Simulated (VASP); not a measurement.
# Si (Fd-3m) in VASP: single point with PBE

Aim: the single point of Si with PBE.

All numbers are computed with VASP 6.6.1; they aren't measurements. Logs are shortened: lines on timing, memory, paths and dates and some standing lists are left out, and cuts for length are marked.

### 1 The cell of the first run

Symmetry: Fd-3m, No. 227, cubic system. The conventional cell has a = 5.470 Å, b = 5.470 Å, c = 5.470 Å, α = 90.00°, β = 90.00°, γ = 90.00°. Si (site symmetry -43m) has 4 Si at 2.37 Å within 3.1 Å.

### 2 Single point, PBE

INCAR

```
SYSTEM = Si
ALGO     = Normal         ! electronic algorithm
EDIFF    = 1E-6           ! SCF threshold, eV
ENCUT    = 500            ! plane-wave cutoff, eV
GGA      = PE             ! functional
GGA_COMPAT= .FALSE.      
ISIF     = 2              ! what is computed and relaxed
ISMEAR   = 0              ! smearing method
LASPH    = .TRUE.         ! aspherical terms in the spheres
LCHARG   = .FALSE.        ! write CHGCAR
LREAL    = .FALSE.        ! projectors in reciprocal space
LWAVE    = .FALSE.        ! write WAVECAR
NBANDS   = 16             ! bands
NELM     = 120            ! most SCF steps
PREC     = Accurate       ! precision mode
SIGMA    = 0.02           ! smearing width, eV
```

KPOINTS

```
k-points
0
G
  8 8 6
  0 0 0
```

POSCAR

```
Si
1.0
    3.8676348667      0.0000000000      0.0000000000
    0.0000000000      3.8676348667      0.0000000000
    0.0000000000      0.0000000000      5.4696616680
Si
4
Direct
    0.0000000000      0.0000000000      0.0000000000
    0.0000000000      0.5000000000      0.2500000000
    0.5000000000      0.5000000000      0.5000000000
    0.5000000000      1.0000000000      0.7500000000
```

Potentials or basis: VASP PAW PBE potentials, release 64 (Si).

Started as:

```
> cat potpaw_PBE.64/Si/POTCAR > POTCAR
> mpirun -np 1 vasp_std > vasp.out
```

OUTCAR:

```text
SYSTEM = Si
   EDIFF = 1E-6
   ENCUT = 500
   GGA = PE
   ISIF = 2
   ISMEAR = 0
   LASPH = .TRUE.
   LREAL = .FALSE.
   NELM = 120
   PREC = Accurate

 ion  position               nearest neighbor table
   1  0.000  0.000  0.000-   2 2.37   4 2.37   2 2.37   4 2.37
   2  0.000  0.500  0.250-   1 2.37   3 2.37   1 2.37   3 2.37
   3  0.500  0.500  0.500-   2 2.37   4 2.37   4 2.37   2 2.37
   4  0.500  0.000  0.750-   1 2.37   3 2.37   3 2.37   1 2.37

  LATTYP: Found a simple tetragonal cell.
 ALAT       =     3.8676348667
 C/A-ratio  =     1.4142135585

  Lattice vectors:

 A1 = (   3.8676348667,   0.0000000000,   0.0000000000)
 A2 = (   0.0000000000,   3.8676348667,   0.0000000000)
 A3 = (   0.0000000000,   0.0000000000,   5.4696616680)

Analysis of symmetry for initial positions (statically):
=====================================================================
 Subroutine PRICEL returns following result:

  LATTYP: Found a face centered cubic cell.
 ALAT       =     5.4696616754

  Lattice vectors:

 A1 = (  -1.9338174334,  -1.9338174334,  -2.7348308340)
 A2 = (   1.9338174334,  -1.9338174334,  -2.7348308340)
 A3 = (   0.0000000000,  -3.8676348667,   0.0000000000)

   2 primitive cells build up your supercell.

 Routine SETGRP: Setting up the symmetry group for a
 simple tetragonal supercell.

 Subroutine GETGRP returns: Found 16 space group operations
 (whereof  8 operations were pure point group operations)
 out of a pool of 16 trial point group operations.

The static configuration has the point symmetry D_2d.
 The point group associated with its full space group is D_4h.

Analysis of symmetry for dynamics (positions and initial velocities):
=====================================================================
 Subroutine PRICEL returns following result:

  LATTYP: Found a face centered cubic cell.
 ALAT       =     5.4696616754

  Lattice vectors:

 A1 = (  -1.9338174334,  -1.9338174334,  -2.7348308340)
 A2 = (   1.9338174334,  -1.9338174334,  -2.7348308340)
 A3 = (   0.0000000000,  -3.8676348667,   0.0000000000)

   2 primitive cells build up your supercell.

 Routine SETGRP: Setting up the symmetry group for a
 simple tetragonal supercell.

 Subroutine GETGRP returns: Found 16 space group operations
 (whereof  8 operations were pure point group operations)
[... 96 lines left out ...]
   ICHARG =      2    charge: 1-file 2-atom 10-const
   ISPIN  =      1    spin polarized calculation?
   LNONCOLLINEAR =      F non collinear calculations
   LSORBIT =      F    spin-orbit coupling
   LASPH  =      T    aspherical Exc in radial PAW
   ENCUT  =  500.0 eV  36.75 Ry    6.06 a.u.   7.05  7.05  9.97*2*pi/ulx,y,z
   NELM   =    120;   NELMIN=  2; NELMDL= -5     # of ELM steps
   EDIFF  = 0.1E-05   stopping-criterion for ELM
   LREAL  =      F    real-space projection
   EDIFFG = 0.1E-04   stopping-criterion for IOM
   NSW    =      0    number of steps for IOM
   IBRION =     -1    ionic relax: 0-MD 1-quasi-New 2-CG
   NFREE  =      0    steps in history (QN), initial steepest desc. (CG)
   ISIF   =      2    stress and relaxation
   ISYM   =      2    0-nonsym 1-usesym 2-fastsym
   POTIM  = 0.5000    time-step for ionic-motion
   TEBEG  =    0.0;   TEEND  =   0.0 temperature during run
   PSTRESS=    0.0 pullay stress
   NELECT =      16.0000    total number of electrons
   NUPDOWN=      -1.0000    fix difference up-down
   EMIN   =  10.00;   EMAX   =-10.00  energy-range for DOS
   EFERMI =   0.00;   METHOD = LEGACY
   ISMEAR =     0;   SIGMA  =   0.02  broadening in eV -4-tet -1-fermi 0-gaus
   EFERMI_NEDOS =   21; number of points for ismear=-14 and -15
   IALGO  =     38    algorithm
   IMIX   =      4    mixing-type and parameters
     AMIX     =   0.40;   BMIX     =  1.00
     AMIX_MAG =   1.60;   BMIX_MAG =  1.00
  volume/ion in A,a.u.               =      20.45       138.03
  Fermi-wavevector in a.u.,A,eV,Ry     =   0.950235  1.795684 12.285334  0.902947
  Thomas-Fermi vector in A             =   2.078593
   LORBIT       =      0    0 simple, 1 ext, 2 COOP (PROOUT), +10 PAW based schemes
   GGA     = PE    functional components
   LHFCALC =     F    Hartree Fock is set to
   AEXX    =    0.0000 exact exchange contribution
   IVDW    =     0    specifies the selected vdW correction
   LEPSILON=     F    determine dielectric tensor
   LRPA    =     F    only Hartree local field effects (RPA)
 non-spin polarized calculation
 Gauss-broadening in eV      SIGMA  =   0.02
  energy-cutoff  :      500.00
  volume of cell :       81.82
 maximum number of plane-waves:      2112
   NGX = 15   NGY = 15   NGZ = 19

 number of electron      15.9999996 magnetization

 Free energy of the ion-electron system (eV)
  ---------------------------------------------------
  ext. energy  EPLUGINS =         0.00000000
  ---------------------------------------------------
  free energy    TOTEN  =       -21.69721492 eV

  energy without entropy =      -21.69721492  energy(sigma->0) =      -21.69721492

 E-fermi :   5.7180     XC(G=0):  -9.3254

 val. band max:        5.6111372597   @ k =   0.0000   0.0000   0.0000
 cond. band min:       6.2219932443   @ k =   0.0000   0.0000   0.1667
 fundamental gap:      0.6108559846
 Fermi energy:         5.7180001328

 k-point     1 :       0.0000    0.0000    0.0000
  band No.  band energies     occupation
      1      -6.2001      2.00000
      2      -2.1335      2.00000
      3      -2.1335      2.00000
      4       2.8184      2.00000
      5       2.8184      2.00000
      6       5.6111      2.00000
[... 433 lines left out ...]
      3      -0.3325      2.00000
      4      -0.3325      2.00000
      5       2.5441      2.00000
      6       2.5441      2.00000
[... 8 lines left out ...]
     15      11.1847      0.00000
     16      11.1847      0.00000

 [... further k-points ...]
[... 5 lines left out ...]
  --------------------------------------------------------------------------------------
  -------------------------------------------------------------------------------------
  Total       -0.0150141     -0.0150141     -0.0411269      0.0000000      0.0000000      0.0000000
  in kB       -0.2940078     -0.2940078     -0.8053514      0.0000000      0.0000000      0.0000000
  external PRESSURE =      -0.4644556 kB  Pullay stress =       0.0000000 kB

 VOLUME and BASIS-vectors are now :
 -----------------------------------------------------------------------------
  energy-cutoff  :      500.00
  volume of cell :       81.82
      direct lattice vectors                 reciprocal lattice vectors
     3.867634867  0.000000000  0.000000000     0.258555948  0.000000000  0.000000000
     0.000000000  3.867634867  0.000000000     0.000000000  0.258555948  0.000000000
     0.000000000  0.000000000  5.469661668     0.000000000  0.000000000  0.182826665

 POSITION                                       TOTAL-FORCE (eV/Angst)
 -----------------------------------------------------------------------------------
      0.00000      0.00000      0.00000        -0.000000     -0.000000      0.000000
      0.00000      1.93382      1.36742        -0.000000      0.000000     -0.000000
      1.93382      1.93382      2.73483        -0.000000      0.000000     -0.000000
      1.93382      0.00000      4.10225         0.000000     -0.000000     -0.000000
 -----------------------------------------------------------------------------------
    total drift:                               -0.000000      0.000000      0.000000

  FREE ENERGIE OF THE ION-ELECTRON SYSTEM (eV)
  ---------------------------------------------------
  free  energy   TOTEN  =       -21.6972149189 eV

  energy  without entropy=      -21.6972149189  energy(sigma->0) =      -21.69721492
```

OSZICAR:

```text
N       E                     dE             d eps       ncg     rms          rms(c)
DAV:   1     0.227128219044E+02    0.22713E+02   -0.57213E+03  1920   0.769E+02
DAV:   2    -0.202694898151E+02   -0.42982E+02   -0.38964E+02  2576   0.116E+02
DAV:   3    -0.220136023514E+02   -0.17441E+01   -0.17334E+01  2616   0.215E+01
DAV:   4    -0.220329147473E+02   -0.19312E-01   -0.19309E-01  2384   0.298E+00
DAV:   5    -0.220332499423E+02   -0.33519E-03   -0.33518E-03  2616   0.367E-01    0.672E+00
DAV:   6    -0.218015133035E+02    0.23174E+00   -0.94929E-02  2280   0.144E+00    0.410E+00
DAV:   7    -0.216943064654E+02    0.10721E+00   -0.20395E-01  2280   0.221E+00    0.230E-01
DAV:   8    -0.216966352064E+02   -0.23287E-02   -0.13731E-02  2296   0.581E-01    0.101E-01
DAV:   9    -0.216971231421E+02   -0.48794E-03   -0.62710E-04  2488   0.145E-01    0.783E-02
DAV:  10    -0.216972150937E+02   -0.91952E-04   -0.11572E-04  2240   0.552E-02    0.148E-02
DAV:  11    -0.216972149189E+02    0.17481E-06   -0.22747E-06  2544   0.905E-03
   1 F= -.21697215E+02 E0= -.21697215E+02  d E =-.346778E-16
```

stdout:

```text
POSCAR found type information on POSCAR Si
 POSCAR found :  1 types and       4 ions
 scaLAPACK will be used
 LDA part: xc-table for (Slater+PW92), standard interpolation
 POSCAR, INCAR and KPOINTS ok, starting setup
 FFT: planning ... GRIDC
 FFT: planning ... GRID_SOFT
 FFT: planning ... GRID
 WAVECAR not read
 entering main loop
```

Run time: 39 s. Hardware: 1 thread of Intel Xeon 8481C, shared host; peak memory 0.2 GiB.

Results:

| Quantity | Value |
| --- | --- |
| Free energy | -21.6972 eV |
| Pressure | 0.0 GPa |
| Band gap on the k mesh | 0.61 eV |

A k mesh can miss the band edges.
